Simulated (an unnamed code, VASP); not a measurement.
One calculation of Si2SnB3, two programs

```
CELL_PARAMETERS angstrom
3.42639 0.00000 0.00000
-1.71320 2.96734 0.00000
0.00000 0.00000 8.67972
ATOMIC_POSITIONS crystal
Si 0.33333 0.66667 0.34322
Si 0.66667 0.33333 0.64764
Sn 0.00000 0.00000 0.01764
B 0.00000 0.00000 0.27998
B 0.66667 0.33333 0.87836
B 0.33333 0.66667 0.58315
```

Alike in both runs: functional PBE; k mesh 6 × 6 × 2; occupations gaussian, width 0.2 eV; no spin polarisation.

The unnamed code relaxed the structure, and its values are those at the end. VASP's run is a single point on that final structure, the one shown.

|  | VASP | unnamed code |
| --- | --- | --- |
| version | VASP 6.6.1 | unnamed code |
| potentials or method | VASP PAW PBE potentials, release 64 (Si, Sn_d, B) | scalar-relativistic, plane waves, PAW |
| plane-wave cutoff (eV) | 520 | 420 |
| valence electrons in the cell | 31 | 31 |

|  | VASP | unnamed code | unnamed code less VASP |
| --- | --- | --- | --- |
| gap on the k mesh at the Fermi level (eV) | none | none | - |
| pressure (GPa) | 0.2 | 0.2 | +0.06 |
| rms of the force components (eV/Å) | 0.019 | 0.020 | +0.0003 |

A gap of «none» marks a metal or a gap that the smearing closes. With one functional, cell and mesh, what is left measures potentials, basis and numerics.

The k mesh is coarse, so the values compare programs but aren't converged.

Run times:

|  | unnamed code | VASP |
| --- | --- | --- |
| wall time | 35 s | not given |
| run on | 1 thread | 1 core |
| processor | Intel Xeon at 2.5 GHz (Skylake/Cascade Lake) | AMD EPYC 9R45 (Zen 5) |
| launch command | `dft run input.yaml --threads 1 --pin off --max-ram 2560MiB --backend cpu --events-out ev --progress --plain --runs-dir out` | `mpirun -np 1 vasp_std > vasp.out` |

Each run was timed once on a host shared with other jobs, which can slow it. The unnamed code's time covers its whole relaxation, of 6 steps. The unnamed code was a development build. These times show the scale of the cost.
